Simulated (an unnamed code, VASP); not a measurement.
TePt in VASP and in the unnamed code

```
CELL_PARAMETERS angstrom
3.94260 0.00000 0.00000
-1.97130 3.41439 0.00000
0.00000 0.00000 25.57232
ATOMIC_POSITIONS crystal
Te 0.00000 0.00000 0.17597
Te 0.00000 0.00000 0.33380
Te 0.50000 0.33333 0.49140
Te 0.50000 0.33333 0.64923
Pt 0.66667 0.33333 0.22559
Pt 0.33333 0.66667 0.28418
Pt 0.16667 0.66667 0.54102
Pt 0.83333 0.00000 0.59961
```

Alike in both runs: task single point; functional PBE; dispersion D3(BJ); k mesh 9 × 9 × 1; occupations gaussian, width 0.1 eV; no spin polarisation.

|  | VASP | unnamed code |
| --- | --- | --- |
| version | VASP 6.6.1 | unnamed code |
| potentials or method | VASP PAW PBE potentials, release 64 (Te, Pt), cutoff 400 eV | scalar-relativistic, plane waves, PAW |
| valence electrons in the cell | 64 | 136 |

VASP gave:

| Quantity | Value |
| --- | --- |
| gap on the k mesh at the Fermi level (eV) | none |
| rms of the force components (eV/Å) | 0.062 |
| work function, face that differs most (eV) | 4.58 |

**Question.** Estimate the unnamed code's values.

**Answer.** gap on the k mesh at the Fermi level (eV): none; rms of the force components (eV/Å): 0.067; work function, face that differs most (eV): 4.57.

A gap of «none» marks a metal or a gap that the smearing closes. VASP's potentials hold 64 valence electrons a cell and the unnamed code's 136, so a difference there can come from the potentials and not from the codes.

Spin-orbit coupling is off throughout.

Time and hardware:

|  | VASP | unnamed code |
| --- | --- | --- |
| wall time | not given | 29 s |
| run on | 1 core | 4 threads |
| processor | virtual AMD Turin | AMD EPYC 7R43 (Zen 3) |
| launch command | `mpirun -np 1 vasp_std > vasp.out` | `dft run input.yaml --threads 4 --pin off --max-ram 12288MiB --backend cpu --events-out ev --progress --plain --runs-dir out` |

Each run was timed once on a host shared with other jobs, which can slow it. A time includes anything else that the run computed. The unnamed code was a development build. These times show the scale of the cost.
